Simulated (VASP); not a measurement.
A run of VASP 6.6.1 is set up as follows.

File INCAR:

```
SYSTEM = Al4GaRu2
PREC = Accurate ; ENCUT = 500
EDIFF = 1E-6 ; ISMEAR = 0
SIGMA = 0.2 ; LREAL = .FALSE.
LASPH = .TRUE. ; NELM = 120
ALGO = Normal ; ISIF = 2
LWAVE = .FALSE. ; LCHARG = .FALSE.
GGA = PE ; NBANDS = 36
GGA_COMPAT = .FALSE.
```

KPOINTS

```
regular mesh
0
G
  3 3 5
  0 0 0
```

Contents of POSCAR:

```
Al4GaRu2
1.0
    6.2832618180      0.0000000000      0.0000000000
    0.0000000000      6.2832618180      0.0000000000
    0.0000000000      0.0000000000      2.8351258331
Al Ga Ru
4 1 2
Direct
    0.7140723346      0.7140723346      0.0000000000
    0.2859276654      0.7140723346      0.0000000000
    0.7140723346      0.2859276654      0.0000000000
    0.2859276654      0.2859276654      0.0000000000
    0.0000000000      0.0000000000      0.0000000000
    0.5000000000      0.0000000000      0.5000000000
    0.0000000000      0.5000000000      0.5000000000
```

Potentials or basis: VASP PAW PBE potentials, release 64 (Al, Ga_d, Ru_pv).

The run is started by

```sh
$ cat potpaw_PBE.64/Al/POTCAR potpaw_PBE.64/Ga_d/POTCAR potpaw_PBE.64/Ru_pv/POTCAR > POTCAR
$ mpirun -np 1 vasp_std > vasp.out
```

(1) What does it give for the band gap on the k mesh?

(2) Estimate the pressure.

Results:

(1) zero (an odd number of electrons rules out a gap without spin polarisation).

(2) 0.1 GPa.

Caveat: the k points lie up to 0.44 Å⁻¹ apart, too coarse for converged energies and pressures of a metal.

The PBE single point behind this (7 atoms in its input) took 69 s of wall time on one MPI rank of Intel Xeon (Emerald Rapids). The host was shared with other jobs.
